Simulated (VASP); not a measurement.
# ZrInSe3 (P2/m) in VASP: single point with PBE

Aim: the single point of ZrInSe3 with PBE.

All numbers are computed with VASP 6.6.1; they aren't measurements. Logs are shortened: lines on timing, memory, paths and dates and some standing lists are left out, and cuts for length are marked.

## Step 1: The cell of the first run

It takes space group P2/m (No. 10, monoclinic). The conventional cell has a = 5.113 Å, b = 5.541 Å, c = 6.004 Å, α = 90.00°, β = 113.87°, γ = 90.00°. Zr (site symmetry 2/m) has 6 Se at 2.77 to 2.89 Å and 2 In at 3.06 Å within 3.7 Å. Within 4.2 Å of In (site symmetry 2/m) lie 2 Zr at 3.06 Å and 8 Se at 3.29 to 4.12 Å. Se (site symmetry 2/m) has 2 Zr at 2.77 Å and 4 Se at 2.93 Å within 3.7 Å. Se (site symmetry 2) has 4 Se at 2.69 to 2.93 Å and 2 Zr at 2.89 Å and 2 In at 3.29 Å within 3.6 Å.

The cell was generated, and may not be a known phase.

## Step 2: Single point, PBE

File INCAR:

```
  PREC = Accurate
  ENCUT = 500
  EDIFF = 1E-6
  ISMEAR = 0
  SIGMA = 0.15
  LREAL = False
  LASPH = True
  NELM = 120
  ALGO = Normal
  ISIF = 2
  LWAVE = False
  LCHARG = False
  GGA = PE
  NBANDS = 30
  GGA_COMPAT = False
```

File KPOINTS:

```
regular mesh
0
Gamma
  3 2 3
```

File POSCAR:

```
ZrInSe3
1.0
    5.1061503954      0.0000000000     -0.2669232781
    0.0000000000      5.5407972531      0.0000000000
   -2.3930648478      0.0000000000      5.6227729413
Zr In Se
1 1 3
Direct
    0.5000000000      0.0000000000      0.5000000000
    0.5000000000      0.0000000000      0.0000000000
    0.5000000000      0.5000000000      0.5000000000
    0.0000000000      0.7569935502      0.5000000000
    0.0000000000      0.2430064498      0.5000000000
```

Potentials or basis: VASP PAW PBE potentials, release 64 (Zr_sv, In_d, Se).

Launch:

```bash
> cat potpaw_PBE.64/Zr_sv/POTCAR potpaw_PBE.64/In_d/POTCAR potpaw_PBE.64/Se/POTCAR > POTCAR
> mpirun -np 1 vasp_std > vasp.out
```

OUTCAR:

```text
PREC = Accurate
   ENCUT = 500
   EDIFF = 1E-6
   ISMEAR = 0
   LREAL = False
   LASPH = True
   NELM = 120
   ISIF = 2
   GGA = PE

 ion  position               nearest neighbor table
   1  0.500  0.000  0.500-   3 2.77   3 2.77   5 2.89   4 2.89   4 2.89   5 2.89   2 3.06   2 3.06

   2  0.500  0.000  0.000-   1 3.06   1 3.06   5 3.29   4 3.29   4 3.29   5 3.29
   3  0.500  0.500  0.500-   1 2.77   1 2.77
   4  0.000  0.757  0.500-   5 2.69   1 2.89   1 2.89   2 3.29   2 3.29
   5  0.000  0.243  0.500-   4 2.69   1 2.89   1 2.89   2 3.29   2 3.29

  LATTYP: Found a simple monoclinic cell.
 ALAT       =     5.1131223237
 B/A-ratio  =     1.0836426165
 C/A-ratio  =     1.1742000873
 COS(beta)  =    -0.4047070250

  Lattice vectors:

 A1 = (   5.1061503954,   0.0000000000,  -0.2669232781)
 A2 = (   0.0000000000,  -5.5407972531,   0.0000000000)
 A3 = (  -2.7130855476,   0.0000000000,  -5.3558496632)

Analysis of symmetry for initial positions (statically):
=====================================================================
 Subroutine PRICEL returns:
 Original cell was already a primitive cell.

 Routine SETGRP: Setting up the symmetry group for a
 simple monoclinic supercell.

 Subroutine GETGRP returns: Found  4 space group operations
 (whereof  4 operations were pure point group operations)
 out of a pool of  4 trial point group operations.

The static configuration has the point symmetry C_2h.

Analysis of symmetry for dynamics (positions and initial velocities):
=====================================================================
 Subroutine PRICEL returns:
 Original cell was already a primitive cell.

 Routine SETGRP: Setting up the symmetry group for a
 simple monoclinic supercell.

 Subroutine GETGRP returns: Found  4 space group operations
 (whereof  4 operations were pure point group operations)
 out of a pool of  4 trial point group operations.

The dynamic configuration has the point symmetry C_2h.

 Subroutine INISYM returns: Found  4 space group operations
 (whereof  4 operations are pure point group operations),
 and found     1 'primitive' translations

----------------------------------------------------------------------------------------

                                     Primitive cell

  volume of cell :     155.5410

[... 77 lines left out ...]
   ENCUT  =  500.0 eV  36.75 Ry    6.06 a.u.   9.32 10.10 11.14*2*pi/ulx,y,z
   NELM   =    120;   NELMIN=  2; NELMDL= -5     # of ELM steps
   EDIFF  = 0.1E-05   stopping-criterion for ELM
   LREAL  =      F    real-space projection
   EDIFFG = 0.1E-04   stopping-criterion for IOM
   NSW    =      0    number of steps for IOM
   IBRION =     -1    ionic relax: 0-MD 1-quasi-New 2-CG
   NFREE  =      0    steps in history (QN), initial steepest desc. (CG)
   ISIF   =      2    stress and relaxation
   ISYM   =      2    0-nonsym 1-usesym 2-fastsym
   POTIM  = 0.5000    time-step for ionic-motion
   TEBEG  =    0.0;   TEEND  =   0.0 temperature during run
   PSTRESS=    0.0 pullay stress
   NELECT =      43.0000    total number of electrons
   NUPDOWN=      -1.0000    fix difference up-down
   EMIN   =  10.00;   EMAX   =-10.00  energy-range for DOS
   EFERMI =   0.00;   METHOD = LEGACY
   ISMEAR =     0;   SIGMA  =   0.15  broadening in eV -4-tet -1-fermi 0-gaus
   EFERMI_NEDOS =   21; number of points for ismear=-14 and -15
   IALGO  =     38    algorithm
   IMIX   =      4    mixing-type and parameters
     AMIX     =   0.40;   BMIX     =  1.00
     AMIX_MAG =   1.60;   BMIX_MAG =  1.00
  volume/ion in A,a.u.               =      31.11       209.93
  Fermi-wavevector in a.u.,A,eV,Ry     =   1.066472  2.015339 15.474747  1.137362
  Thomas-Fermi vector in A             =   2.202057
   LORBIT       =      0    0 simple, 1 ext, 2 COOP (PROOUT), +10 PAW based schemes
   GGA     = PE    functional components
   LHFCALC =     F    Hartree Fock is set to
   AEXX    =    0.0000 exact exchange contribution
   IVDW    =     0    specifies the selected vdW correction
   LEPSILON=     F    determine dielectric tensor
   LRPA    =     F    only Hartree local field effects (RPA)
 non-spin polarized calculation
 Gauss-broadening in eV      SIGMA  =   0.15
  energy-cutoff  :      500.00
  volume of cell :      155.54
 maximum number of plane-waves:      3972
 NGX is ok and might be reduce to    40

 number of electron      42.9999997 magnetization

 Free energy of the ion-electron system (eV)
  ---------------------------------------------------
  ext. energy  EPLUGINS =         0.00000000
  ---------------------------------------------------
  free energy    TOTEN  =       -22.81424385 eV

  energy without entropy =      -22.80098991  energy(sigma->0) =      -22.80761688

 E-fermi :   3.6033     XC(G=0):  -8.4682

 val. band max:        3.4974450458   @ k =  -0.0000   0.5000   0.3333
 cond. band min:       3.7504096938   @ k =   0.3333   0.5000  -0.0000
 fundamental gap:      0.2529646479
 Fermi energy:         3.6032642912

 k-point     1 :       0.0000    0.0000    0.0000
  band No.  band energies     occupation
      1     -46.3071      2.00000
      2     -24.3727      2.00000
      3     -24.3466      2.00000
      4     -24.2307      2.00000
      5     -11.2385      2.00000
      6     -10.7938      2.00000
[... 319 lines left out ...]
     29       7.8776      0.00000
     30       8.6960      0.00000

------------------------ aborting loop because EDIFF is reached ----------------------------------------

  FORCE on cell =-STRESS in cart. coord.  units (eV):
  Direction    XX          YY          ZZ          XY          YZ          ZX
  --------------------------------------------------------------------------------------
  -------------------------------------------------------------------------------------
  Total        0.2791105      0.0862219     -0.0033838      0.0000000      0.0000000     -0.0616119
  in kB        2.8750259      0.8881434     -0.0348558      0.0000000      0.0000000     -0.6346443
  external PRESSURE =       1.2427711 kB  Pullay stress =       0.0000000 kB

 VOLUME and BASIS-vectors are now :
 -----------------------------------------------------------------------------
  energy-cutoff  :      500.00
  volume of cell :      155.54
      direct lattice vectors                 reciprocal lattice vectors
     5.106150395  0.000000000 -0.266923278     0.200298555  0.000000000  0.085247517
     0.000000000  5.540797253  0.000000000     0.000000000  0.180479443  0.000000000
    -2.393064848  0.000000000  5.622772941     0.009508537  0.000000000  0.181895047

 POSITION                                       TOTAL-FORCE (eV/Angst)
 -----------------------------------------------------------------------------------
      1.35654      0.00000      2.67792         0.000000      0.000000     -0.000000
      2.55308      0.00000     -0.13346         0.000000      0.000000     -0.000000
      1.35654      2.77040      2.67792         0.000000      0.000000     -0.000000
     -1.19653      4.19435      2.81139        -0.000000     -0.004208     -0.000000
     -1.19653      1.34645      2.81139        -0.000000      0.004208      0.000000
 -----------------------------------------------------------------------------------
    total drift:                               -0.000000      0.000000     -0.000000

  FREE ENERGIE OF THE ION-ELECTRON SYSTEM (eV)
  ---------------------------------------------------
  free  energy   TOTEN  =       -22.8142438484 eV

  energy  without entropy=      -22.8009899127  energy(sigma->0) =      -22.80761688
```

OSZICAR:

```text
N       E                     dE             d eps       ncg     rms          rms(c)
DAV:   1     0.399003288792E+03    0.39900E+03   -0.18890E+04   600   0.134E+03
DAV:   2     0.259255936732E+02   -0.37308E+03   -0.35794E+03   638   0.362E+02
DAV:   3    -0.211939952290E+02   -0.47120E+02   -0.45551E+02   944   0.125E+02
DAV:   4    -0.240783472298E+02   -0.28844E+01   -0.28602E+01   910   0.264E+01
DAV:   5    -0.242866557159E+02   -0.20831E+00   -0.20802E+00   960   0.496E+00    0.114E+01
DAV:   6    -0.229028418041E+02    0.13838E+01   -0.70779E+00   714   0.124E+01    0.530E+00
DAV:   7    -0.228279043078E+02    0.74937E-01   -0.89266E-01   886   0.415E+00    0.331E+00
DAV:   8    -0.228109293709E+02    0.16975E-01   -0.12645E-01   744   0.214E+00    0.540E-01
DAV:   9    -0.228124185774E+02   -0.14892E-02   -0.15114E-02   904   0.719E-01    0.311E-01
DAV:  10    -0.228136823053E+02   -0.12637E-02   -0.29313E-03   784   0.304E-01    0.106E-01
DAV:  11    -0.228140651029E+02   -0.38280E-03   -0.48135E-04   764   0.124E-01    0.457E-02
DAV:  12    -0.228142171315E+02   -0.15203E-03   -0.16777E-04   764   0.641E-02    0.170E-02
DAV:  13    -0.228142371204E+02   -0.19989E-04   -0.20774E-05   780   0.250E-02    0.753E-03
DAV:  14    -0.228142429007E+02   -0.57803E-05   -0.66583E-06   656   0.122E-02    0.333E-03
DAV:  15    -0.228142438484E+02   -0.94775E-06   -0.98306E-07   548   0.632E-03
   1 F= -.22814244E+02 E0= -.22807617E+02  d E =-.132539E-01
```

Wall time 65 s (1 thread of Intel Xeon (Emerald Rapids), shared host); peak memory 0.28 GiB.

Results:

```yaml
Free_energy: -22.8142 eV
Pressure: 0.1 GPa
Largest_force: 0.004 eV/Å
Band_gap_on_the_k_mesh: zero (an odd number of electrons rules out a gap without spin polarisation)
```

Forces in eV/Å, atoms in the order of the input:
```
Zr   0.000  0.000  0.000
In   0.000  0.000  0.000
Se   0.000  0.000  0.000
Se   0.000 -0.004  0.000
Se   0.000  0.004  0.000
```

Caveat: the k points lie up to 0.57 Å⁻¹ apart, too coarse for converged energies and pressures of a metal; spin-orbit coupling is left out, which moves the levels of the heavy elements; an odd number of electrons without spin polarisation forces a metal; a magnetic or distorted state may lie lower.

The gap in the log of VASP goes by the Fermi energy; the results here count the filled bands.